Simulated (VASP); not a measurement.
# Se (Im-3m) in VASP: a series of runs

The runs below take Se through relaxation of cell and atoms, single point, with PBE.

Program: VASP 6.6.1. These are calculated values, not measurements. Logs are shortened: lines on timing, memory, paths and dates and some standing lists are left out, and cuts for length are marked.

### Step 1. The cell of the first run

Symmetry: Im-3m, No. 229, cubic system. The conventional cell has a = 3.418 Å, b = 3.418 Å, c = 3.418 Å, α = 90.00°, β = 90.00°, γ = 90.00°. Se (site symmetry m-3m) has 14 Se at 2.96 to 3.42 Å within 3.9 Å.

This isn't the form of Se at room conditions, which is trigonal, of chains.

### Step 2. Relaxation of cell and atoms, PBE, target pressure 1.6 GPa, at which the enthalpy is minimised

Input file INCAR:

```
SYSTEM = Se
  ALGO = Normal
  EDIFF = 1E-6
  EDIFFG = -0.005
  ENCUT = 600
  GGA = PE
  IBRION = 2
  ISIF = 3
  ISMEAR = -1
  LASPH = .True.
  LCHARG = .False.
  LREAL = .False.
  LWAVE = .False.
  NELM = 80
  NSW = 60
  PREC = Accurate
  PSTRESS = 16.0
  SIGMA = 0.1
```

Input file KPOINTS:

```
k-points
0
Gamma
  16 16 16
  0 0 0
```

Input file POSCAR:

```
Se
1.0
   -1.7091283466      1.7091283466      1.7091283466
    1.7091283466     -1.7091283466      1.7091283466
    1.7091283466      1.7091283466     -1.7091283466
Se
1
Direct
    0.0000000000      0.0000000000      0.0000000000
```

Potentials or basis: VASP PAW PBE potentials, release 64 (Se).

Started as:

```console
$ cat potpaw_PBE.64/Se/POTCAR > POTCAR
$ mpirun -np 1 vasp_std > vasp.out
```

OUTCAR:

```text
SYSTEM = Se
   EDIFF = 1E-6
   EDIFFG = -0.005
   ENCUT = 600
   GGA = PE
   IBRION = 2
   ISIF = 3
   ISMEAR = -1
   LASPH = .True.
   LREAL = .False.
   NELM = 80
   NSW = 60
   PREC = Accurate
   PSTRESS = 16.0

 ion  position               nearest neighbor table
   1  0.000  0.000  0.000-

  LATTYP: Found a body centered cubic cell.
 ALAT       =     3.4182566932

  Lattice vectors:

 A1 = (  -1.7091283466,   1.7091283466,   1.7091283466)
 A2 = (   1.7091283466,  -1.7091283466,   1.7091283466)
 A3 = (   1.7091283466,   1.7091283466,  -1.7091283466)

Analysis of symmetry for initial positions (statically):
=====================================================================
 Subroutine PRICEL returns:
 Original cell was already a primitive cell.

 Routine SETGRP: Setting up the symmetry group for a
 body centered cubic supercell.

 Subroutine GETGRP returns: Found 48 space group operations
 (whereof 48 operations were pure point group operations)
 out of a pool of 48 trial point group operations.

The static configuration has the point symmetry O_h .

Analysis of symmetry for dynamics (positions and initial velocities):
=====================================================================
 Subroutine PRICEL returns:
 Original cell was already a primitive cell.

 Routine SETGRP: Setting up the symmetry group for a
 body centered cubic supercell.

 Subroutine GETGRP returns: Found 48 space group operations
 (whereof 48 operations were pure point group operations)
 out of a pool of 48 trial point group operations.

The dynamic configuration has the point symmetry O_h .

 Subroutine INISYM returns: Found 48 space group operations
 (whereof 48 operations are pure point group operations),
 and found     1 'primitive' translations

----------------------------------------------------------------------------------------

                                     Primitive cell

  volume of cell :      19.9703

  direct lattice vectors                    reciprocal lattice vectors
    -1.709128347  1.709128347  1.709128347     0.000000000  0.292546783  0.292546783
     1.709128347 -1.709128347  1.709128347     0.292546783  0.000000000  0.292546783
     1.709128347  1.709128347 -1.709128347     0.292546783  0.292546783  0.000000000

  length of vectors
     2.960297133  2.960297133  2.960297133     0.413723629  0.413723629  0.413723629

  position of ions in fractional coordinates (direct lattice)
     0.000000000  0.000000000  0.000000000

  ion indices of the primitive-cell ions
   primitive index   ion index
                 1           1

----------------------------------------------------------------------------------------

 KPOINTS: k-points

Automatic generation of k-mesh.
 Grid dimensions read from file:
 generate k-points for:   16   16   16

 Generating k-lattice:

  Cartesian coordinates                     Fractional coordinates (reciprocal lattice)
     0.000000000  0.018284174  0.018284174     0.062500000  0.000000000  0.000000000
     0.018284174  0.000000000  0.018284174     0.000000000  0.062500000  0.000000000
     0.018284174  0.018284174  0.000000000     0.000000000  0.000000000  0.062500000

  Length of vectors
     0.025857727  0.025857727  0.025857727

  Shift w.r.t. Gamma in fractional coordinates (k-lattice)
     0.000000000  0.000000000  0.000000000

 Subroutine IBZKPT returns following result:
 ===========================================

 Found    145 irreducible k-points:

 Following reciprocal coordinates:
            Coordinates               Weight
  0.000000  0.000000  0.000000      1.000000
  0.062500  0.000000  0.000000     12.000000
  0.125000  0.000000  0.000000     12.000000
  0.187500  0.000000  0.000000     12.000000
  0.250000  0.000000  0.000000     12.000000
  0.312500  0.000000  0.000000     12.000000
[... 16 lines left out ...]
  0.187500  0.187500  0.000000     24.000000
  0.250000  0.187500 -0.000000     48.000000
 [... further k-points ...]
   k-points           NKPTS =    145   k-points in BZ     NKDIM =    145   number of bands    NBANDS=      7
   number of dos      NEDOS =    301   number of ions     NIONS =      1
   total plane-waves  NPLWV =  13824
   dimension x,y,z NGX =    24 NGY =   24 NGZ =   24
   dimension x,y,z NGXF=    48 NGYF=   48 NGZF=   48
   ions per type =               1
   NGX,Y,Z   is equivalent  to a cutoff of  13.48, 13.48, 13.48 a.u.
   NGXF,Y,Z  is equivalent  to a cutoff of  26.96, 26.96, 26.96 a.u.
 SYSTEM =  Se
   PREC   = accura    normal or accurate (medium, high low for compatibility)
   ISTART =      0    job   : 0-new  1-cont  2-samecut
   ICHARG =      2    charge: 1-file 2-atom 10-const
   ISPIN  =      1    spin polarized calculation?
   LNONCOLLINEAR =      F non collinear calculations
   LSORBIT =      F    spin-orbit coupling
   LASPH  =      T    aspherical Exc in radial PAW
   ENCUT  =  600.0 eV  44.10 Ry    6.64 a.u.   5.91  5.91  5.91*2*pi/ulx,y,z
   NELM   =     80;   NELMIN=  2; NELMDL= -5     # of ELM steps
   EDIFF  = 0.1E-05   stopping-criterion for ELM
   LREAL  =      F    real-space projection
   EDIFFG = -.5E-02   stopping-criterion for IOM
   NSW    =     60    number of steps for IOM
   IBRION =      2    ionic relax: 0-MD 1-quasi-New 2-CG
   NFREE  =      1    steps in history (QN), initial steepest desc. (CG)
   ISIF   =      3    stress and relaxation
   ISYM   =      2    0-nonsym 1-usesym 2-fastsym
   POTIM  = 0.5000    time-step for ionic-motion
   TEBEG  =    0.0;   TEEND  =   0.0 temperature during run
   PSTRESS=   16.0 pullay stress
   NELECT =       6.0000    total number of electrons
   NUPDOWN=      -1.0000    fix difference up-down
   EMIN   =  10.00;   EMAX   =-10.00  energy-range for DOS
   EFERMI =   0.00;   METHOD = LEGACY
   ISMEAR =    -1;   SIGMA  =   0.10  broadening in eV -4-tet -1-fermi 0-gaus
   EFERMI_NEDOS =   21; number of points for ismear=-14 and -15
   IALGO  =     38    algorithm
   IMIX   =      4    mixing-type and parameters
     AMIX     =   0.40;   BMIX     =  1.00
     AMIX_MAG =   1.60;   BMIX_MAG =  1.00
  volume/ion in A,a.u.               =      19.97       134.77
  Fermi-wavevector in a.u.,A,eV,Ry     =   1.096471  2.072030 16.357593  1.202249
  Thomas-Fermi vector in A             =   2.232814
   LORBIT       =      0    0 simple, 1 ext, 2 COOP (PROOUT), +10 PAW based schemes
   GGA     = PE    functional components
   LHFCALC =     F    Hartree Fock is set to
   AEXX    =    0.0000 exact exchange contribution
   IVDW    =     0    specifies the selected vdW correction
   LEPSILON=     F    determine dielectric tensor
   LRPA    =     F    only Hartree local field effects (RPA)
 conjugate gradient relaxation of ions
 non-spin polarized calculation
  energy-cutoff  :      600.00
  volume of cell :       19.97
 maximum number of plane-waves:       682
   NGX = 11   NGY = 11   NGZ = 11

 number of electron       5.9999999 magnetization

 Free energy of the ion-electron system (eV)
  ---------------------------------------------------
  ext. energy  EPLUGINS =         0.00000000
  ---------------------------------------------------
  free energy    TOTEN  =        -2.92079025 eV

  energy without entropy =       -2.89077713  energy(sigma->0) =       -2.90578369

 E-fermi :   5.7478     XC(G=0): -10.6765

 val. band max:        5.7395772561   @ k =  -0.3125   0.3125   0.1250
 cond. band min:       5.7625534322   @ k =   0.5000   0.0000   0.0000
 fundamental gap:      0.0229761761
 Fermi energy:         5.7478016919

 k-point     1 :       0.0000    0.0000    0.0000
  band No.  band energies     occupation
      1     -10.5511      2.00000
      2       8.7797      0.00000
      3       8.7797      0.00000
      4       8.7797      0.00000
      5      17.0981      0.00000
      6      18.1622      0.00000
      7      18.1622      0.00000

 k-point     2 :       0.0625    0.0000    0.0000
  band No.  band energies     occupation
      1     -10.4673      2.00000
      2       8.2443      0.00000
      3       8.6010      0.00000
      4       8.7480      0.00000
      5      17.3565      0.00000
      6      17.7998      0.00000
      7      18.1271      0.00000

 k-point     3 :       0.1250    0.0000    0.0000
  band No.  band energies     occupation
      1     -10.2180      2.00000
      2       6.9325      0.00001
      3       8.1430      0.00000
      4       8.6566      0.00000
      5      16.6931      0.00000
      6      17.0227      0.00000
      7      18.9786      0.00000

 k-point     4 :       0.1875    0.0000    0.0000
  band No.  band energies     occupation
      1      -9.8105      2.00000
      2       5.2799      1.98160
      3       7.5589      0.00000
      4       8.5171      0.00000
      5      15.5484      0.00000
      6      16.1894      0.00000
      7      19.7885      0.00000

 k-point     5 :       0.2500    0.0000    0.0000
  band No.  band energies     occupation
      1      -9.2603      2.00000
      2       3.5471      2.00000
      3       6.9745      0.00001
      4       8.3498      0.00000
      5      14.5151      0.00000
      6      15.4450      0.00000
      7      20.4407      0.00000
[... 161 lines left out ...]
 k-point    22 :       0.4375    0.1250   -0.0000
  band No.  band energies     occupation
      1      -6.8756      2.00000
      2      -0.7704      2.00000
      3       4.5497      1.99999
      4       7.1983      0.00000
      5      13.6311      0.00000
      6      15.6097      0.00000
      7      21.5435      0.00000

 k-point    23 :       0.1875    0.1875    0.0000
  band No.  band energies     occupation
      1      -8.4501      2.00000
      2       2.2967      2.00000
      3       5.1289      1.99591
      4       7.4743      0.00000
      5      14.9092      0.00000
      6      16.2372      0.00000
      7      20.2125      0.00000

 k-point    24 :       0.2500    0.1875   -0.0000
  band No.  band energies     occupation
      1      -7.8000      2.00000
      2       1.2276      2.00000
      3       4.2321      2.00000
      4       7.2234      0.00000
      5      14.6318      0.00000
      6      16.4444      0.00000
      7      20.1627      0.00000

 [... further k-points ...]

------------------------ aborting loop because EDIFF is reached ----------------------------------------

  FORCE on cell =-STRESS in cart. coord.  units (eV):
  Direction    XX          YY          ZZ          XY          YZ          ZX
  --------------------------------------------------------------------------------------
  -------------------------------------------------------------------------------------
  Total        0.1994368      0.1994368      0.1994368      0.0000000      0.0000000     -0.0000000
  in kB       16.0004371     16.0004371     16.0004371      0.0000000      0.0000000     -0.0000000
  external PRESSURE =       0.0004371 kB  Pullay stress =      16.0000000 kB

 VOLUME and BASIS-vectors are now :
 -----------------------------------------------------------------------------
  energy-cutoff  :      600.00
  volume of cell :       19.97
      direct lattice vectors                 reciprocal lattice vectors
    -1.709128347  1.709128347  1.709128347     0.000000000  0.292546783  0.292546783
     1.709128347 -1.709128347  1.709128347     0.292546783  0.000000000  0.292546783
     1.709128347  1.709128347 -1.709128347     0.292546783  0.292546783  0.000000000

 POSITION                                       TOTAL-FORCE (eV/Angst)
 -----------------------------------------------------------------------------------
      0.00000      0.00000      0.00000        -0.000000     -0.000000     -0.000000
 -----------------------------------------------------------------------------------
    total drift:                               -0.000000     -0.000000      0.000000

  FREE ENERGIE OF THE ION-ELECTRON SYSTEM (eV)
  ---------------------------------------------------
  free  energy   TOTEN  =        -2.9207902492 eV

  energy  without entropy=       -2.8907771259  energy(sigma->0) =       -2.90578369

  enthalpy is  TOTEN    =        -2.7213589019 eV   P V=        0.1994313473

 reached required accuracy - stopping structural energy minimisation
```

Run time: 13 s. Hardware: 1 thread of AMD EPYC 7R13 (Zen 3), shared host; peak memory 0.12 GiB.

Results:

```
Free energy             : -2.9208 eV
Pressure after relaxing : 1.6 GPa
Band gap on the k mesh  : zero (bands 3 and 4 overlap by 6.88 eV)
```

Final structure:
```
Se
1.0
    -1.70913    1.70913    1.70913
     1.70913   -1.70913    1.70913
     1.70913    1.70913   -1.70913
Se
1
Direct
  0.00000 0.00000 0.00000
```

Levels at points of the mesh, in eV from the Fermi level:
| k point | band 1 | band 2 | band 3 | band 4 | band 5 | band 6 | band 7 |
| --- | --- | --- | --- | --- | --- | --- | --- |
| (0.00, 0.00, 0.00) | -16.30 | 3.03 | 3.03 | 3.03 | 11.35 | 12.41 | 12.41 |
| (0.50, 0.00, 0.00) | -12.78 | -6.79 | 0.01 | 2.16 | 6.91 | 8.30 | 17.46 |
| (0.50, 0.50, 0.50) | -10.34 | -3.31 | -3.31 | -3.31 | 4.00 | 4.00 | 22.76 |

Caveat: the cell is relaxed towards a set pressure, so the run minimises the enthalpy, not the energy.

(Continued in part 2 of 2.)

The gap in the log of VASP goes by the Fermi energy; the results here count the filled bands.